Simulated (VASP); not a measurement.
NbP, 2 atoms in the cell. Symmetry: Pm-3m, No. 221, cubic system. The conventional cell has a = 3.101 Å, b = 3.101 Å, c = 3.101 Å, α = 90.00°, β = 90.00°, γ = 90.00°. Nb (site symmetry m-3m) has 8 P at 2.69 Å and 6 Nb at 3.10 Å within 3.5 Å. Within 3.5 Å of P (site symmetry m-3m) lie 8 Nb at 2.69 Å and 6 P at 3.10 Å. 

* Program: VASP 6.6.1
* Task: single point
* Functional: r2SCAN
* Dispersion: rVV10
* Potentials or basis: VASP PAW PBE potentials, release 64 (Nb_sv, P)
* Cutoff: 550 eV
* k mesh: 10 × 10 × 10
* Occupations: fermi-dirac, width 0.03 eV
* Spin: no spin polarisation
* Dipole correction: no
* Further INCAR settings: ALGO = Normal; EDIFF = 1e-06; NBANDS = 16

Potentials or basis: VASP PAW PBE potentials, release 64 (Nb_sv, P).

Launch:

```bash
$ cat potpaw_PBE.64/Nb_sv/POTCAR potpaw_PBE.64/P/POTCAR > POTCAR
$ cp INCAR.step1 INCAR
$ mpirun -np 1 vasp_std > vasp.out
$ cp INCAR.step2 INCAR
$ mpirun -np 1 vasp_std > vasp.out
```

Hardware: 1 thread of Intel Xeon 8481C (shared host).

**Question.** How long does it take, and how much memory?

**Answer.** It took 2.3 min on 1 thread of Intel Xeon 8481C (shared host), peak memory 0.23 GiB. Counts: k points 56.
